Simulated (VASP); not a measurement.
## W: single point with PBE+D3(BJ)

The system is W.

```xyz
1
Lattice="-1.5798 1.5798 1.5798 1.5798 -1.5798 1.5798 1.5798 1.5798 -1.5798" Properties=species:S:1:pos:R:3 pbc="T T T"
W     0.0000    0.0000    0.0000
```

* Program: VASP 6.6.1
* Task: single point
* Functional: PBE
* Dispersion: D3(BJ)
* Potentials or basis: VASP PAW PBE potentials, release 64 (W_sv)
* Cutoff: 500 eV
* k mesh: 18 × 18 × 18
* Occupations: gaussian, width 0.1 eV
* Spin: no spin polarisation

```json
{
  "Pressure": "0.5 GPa",
  "Band gap on the k mesh": "zero (bands 7 and 8 overlap by 6.44 eV)",
  "Dispersion energy per atom": "-0.699 eV"
}
```

Levels at points of the mesh, in eV from the Fermi level:
```csv
k point,band 3,band 4,band 5,band 6,band 7,band 8,band 9,band 10,band 11,band 12
"(0.00, 0.00, 0.00)",-37.72,-37.72,-9.66,-1.23,-1.23,-1.23,2.28,2.28,14.53,14.53
"(0.50, 0.00, 0.00)",-38.15,-37.73,-6.31,-3.59,0.70,2.18,3.16,6.20,11.17,11.50
"(0.50, 0.50, 0.50)",-38.64,-38.64,-5.87,-5.87,5.21,5.21,5.21,8.29,8.29,8.29
```

Run time: 26 s on 1 thread of Intel Xeon 8481C, on a shared host, peak memory 0.16 GiB.

Caveat: spin-orbit coupling is left out, which moves the levels of the heavy elements.
